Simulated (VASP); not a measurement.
Set up this calculation in VASP 6.6.1, as the native input.

```yaml
Task: single point
Functional: PBE
Potentials_or_basis: VASP PAW PBE potentials, release 64 (Cs_sv)
Cutoff: 520 eV
k_mesh: 11 × 11 × 11
Occupations: fermi-dirac, width 0.05 eV
Spin: no spin polarisation
Dipole_correction: no
Further_INCAR_settings: ALGO = Normal; EDIFF = 1e-06; NBANDS = 16
```

The structure of Cs lies in POSCAR:

```
Cs
1.0
    0.0000000000      5.7337313891      5.7337313891
    5.7337313891      0.0000000000      5.7337313891
    5.7337313891      5.7337313891      0.0000000000
Cs
2
Direct
    0.0000000000      0.0000000000      0.0000000000
    0.2500000000      0.2500000000      0.2500000000
```

One way to write it, as run:

INCAR

```
PREC = Accurate
ENCUT = 520
EDIFF = 1E-6
ISMEAR = -1
SIGMA = 0.05
LREAL = False
LASPH = True
NELM = 100
ALGO = Normal
ISIF = 2
LWAVE = False
LCHARG = False
GGA = PE
NBANDS = 16
```

KPOINTS

```
Automatic mesh
0
Gamma
  11 11 11
```

Potentials or basis: VASP PAW PBE potentials, release 64 (Cs_sv).

Command:

```bash
$ cat potpaw_PBE.64/Cs_sv/POTCAR > POTCAR
$ mpirun -np 1 vasp_std > vasp.out
```

It gave:

```json
{"Pressure": "0.0 GPa", "Band gap on the k mesh": "0.02 eV, indirect (the least direct gap lies 1.1 meV higher)"}
```

Caveat: spin-orbit coupling is left out, which moves the levels of the heavy elements.

Run time: 9.3 min on 1 thread of AMD EPYC 7R43 64-Core Processor (Zen 3) (shared host), peak memory 0.61 GiB.
